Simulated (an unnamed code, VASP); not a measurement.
## CuI3 in VASP and in the unnamed code

Contents of INCAR:

```
SYSTEM = CuI3
PREC = Accurate ; ENCUT = 600
EDIFF = 1E-7 ; ISMEAR = 0
SIGMA = 0.15 ; LREAL = .FALSE.
LASPH = .TRUE. ; NELM = 150
ALGO = Normal ; ISIF = 3
LWAVE = .FALSE. ; LCHARG = .FALSE.
ISPIN = 2 ; MAGMOM = 1 1 0 0 0 0 0 0
LORBIT = 11 ; LMAXMIX = 4
GGA = PE ; IBRION = 2
NSW = 36 ; EDIFFG = -0.08
```

KPOINTS

```
regular mesh
0
G
  2 2 2
  0 0 0
```

POSCAR

```
CuI3
1.0
    6.4287991800      0.0000000000      0.0000000000
    0.0000000000      6.4287991800      0.0000000000
    0.0000000000      0.0000000000      6.4287991800
Cu I
2 6
Direct
    0.0000000000      0.0000000000      0.0000000000
    0.5000000000      0.5000000000      0.5000000000
    0.2500000000      0.0000000000      0.5000000000
    0.5000000000      0.7500000000      0.0000000000
    0.7500000000      0.0000000000      0.5000000000
    0.5000000000      0.2500000000      0.0000000000
    0.0000000000      0.5000000000      0.7500000000
    0.0000000000      0.5000000000      0.2500000000
```

Input for the unnamed code:

```yaml
crystal:
  lattice:
    - [6.42879918, 0.0, 0.0]
    - [0.0, 6.42879918, 0.0]
    - [0.0, 0.0, 6.42879918]
  atoms:
    - { symbol: Cu, position: [0.0, 0.0, 0.0], spin: 1.0 }
    - { symbol: Cu, position: [0.5, 0.5, 0.5], spin: 1.0 }
    - { symbol: I, position: [0.25, 0.0, 0.5] }
    - { symbol: I, position: [0.5, 0.75, 0.0] }
    - { symbol: I, position: [0.75, 0.0, 0.5] }
    - { symbol: I, position: [0.5, 0.25, 0.0] }
    - { symbol: I, position: [0.0, 0.5, 0.75] }
    - { symbol: I, position: [0.0, 0.5, 0.25] }
basis:
  ecutwfc: 420
kpoints:
  mp_grid: { grid: [2, 2, 2] }
hamiltonian:
  xc: pbe
scf:
  occupations: { method: gaussian, width: 0.15 }
  lower_state_search: "off"
output:
  forces: true
  stress: true
  eigenvalues: true
  populations: true
magnetization:
  spin_polarized: true
relax:
  adjacent_minimum: "off"
  f_tol: 0.08
  max_steps: 16
  cell: { stress_tol: 0.8 }
```

Change from the starting cell: species swapped into the Mo3Os type (Pm-3n, No. 223).

Alike in both runs: task relaxation of cell and atoms; functional PBE; k mesh 2 × 2 × 2; occupations gaussian, width 0.15 eV; collinear spin.

|  | VASP | unnamed code |
| --- | --- | --- |
| version | VASP 6.6.1 | unnamed code |
| potentials or method | VASP PAW PBE potentials, release 64 (Cu, I) | scalar-relativistic, plane waves, PAW |
| plane-wave cutoff (eV) | 600 | 420 |
| valence electrons in the cell | 64 | 140 |

The unnamed code gave:

* gap on the k mesh at the Fermi level, each at its own relaxed structure (eV): none
* net moment per atom (μB): 0.00
* relaxed volume (Å³/atom): 31.58
* relaxed length of the cell vector where the two differ most in proportion (Å): 6.322

**Question.** Which values does VASP return?

**Answer.** gap on the k mesh at the Fermi level, each at its own relaxed structure (eV): none; net moment per atom (μB): 0.00; relaxed volume (Å³/atom): 30.90; relaxed length of the cell vector where the two differ most in proportion (Å): 6.276.

A gap of «none» marks a metal or a gap that the smearing closes. VASP's potentials hold 64 valence electrons a cell and the unnamed code's 140, so a difference there can come from the potentials and not from the codes. The unnamed code's warnings: seeded moment not kept.

The k mesh is coarse, so the values compare programs but aren't converged. Neither program's run includes spin-orbit coupling.

Cost of the runs:

|  | VASP | unnamed code |
| --- | --- | --- |
| wall time | not given | 94 s |
| run on | 1 core | 1 thread |
| processor | AMD EPYC 9R14 (Zen 4) | AMD EPYC (Zen 3) |
| launch command | `mpirun -np 1 vasp_std > vasp.out` | `dft run input.yaml --threads 1 --pin off --max-ram 2560MiB --backend cpu --events-out ev --progress --plain --runs-dir out` |

Each run was timed once on a shared host, so it is rough. The unnamed code's time covers its whole relaxation, of 3 steps. The unnamed code was a development build. These times show the scale of the cost.
